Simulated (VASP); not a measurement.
Input of a VASP 6.6.1 run:

Contents of INCAR:

```
ALGO = Normal ; DIPOL = 0.5 0.5 0.294
EDIFF = 1E-6 ; ENCUT = 520
GGA = PE ; GGA_COMPAT = F
IDIPOL = 3 ; ISIF = 2
ISMEAR = 0 ; IVDW = 13
LASPH = T ; LCHARG = T
LDIPOL = T ; LELF = T
LREAL = F ; LVACPOTAV = T
LVHAR = T ; LWAVE = F
NBANDS = 12 ; NELM = 120
NELMDL = -8 ; PREC = Accurate
SIGMA = 0.1
```

Contents of KPOINTS:

```
k-points
0
Gamma
  24 24 1
```

File POSCAR:

```
BO
1.0
    2.3413688212      0.0000000000      0.0000000000
    0.0000000000      2.3413688212      0.0000000000
    0.0000000000      0.0000000000     23.8000000000
B O
1 1
Direct
    0.0000000000      0.0000000000      0.2941176471
    0.5000000000      0.5000000000      0.2941176471
```

Potentials or basis: VASP PAW PBE potentials, release 64 (B, O).

The run is started by

```bash
$ cat potpaw_PBE.64/B/POTCAR potpaw_PBE.64/O/POTCAR > POTCAR
$ mpirun -np 1 vasp_std > vasp.out
```

Q: Estimate the band gap on the k mesh.

A: Zero (an odd number of electrons rules out a gap without spin polarisation).

Q: What does it give for the dispersion energy per atom?

A: -0.081 eV.

Caveat: an odd number of electrons without spin polarisation forces a metal; a magnetic or distorted state may lie lower.

Run time: the PBE+D4 single point behind this (2 atoms in its input) took 3.7 min of wall time on one MPI rank of Intel Xeon 8481C. The host was shared, so the time is rough.
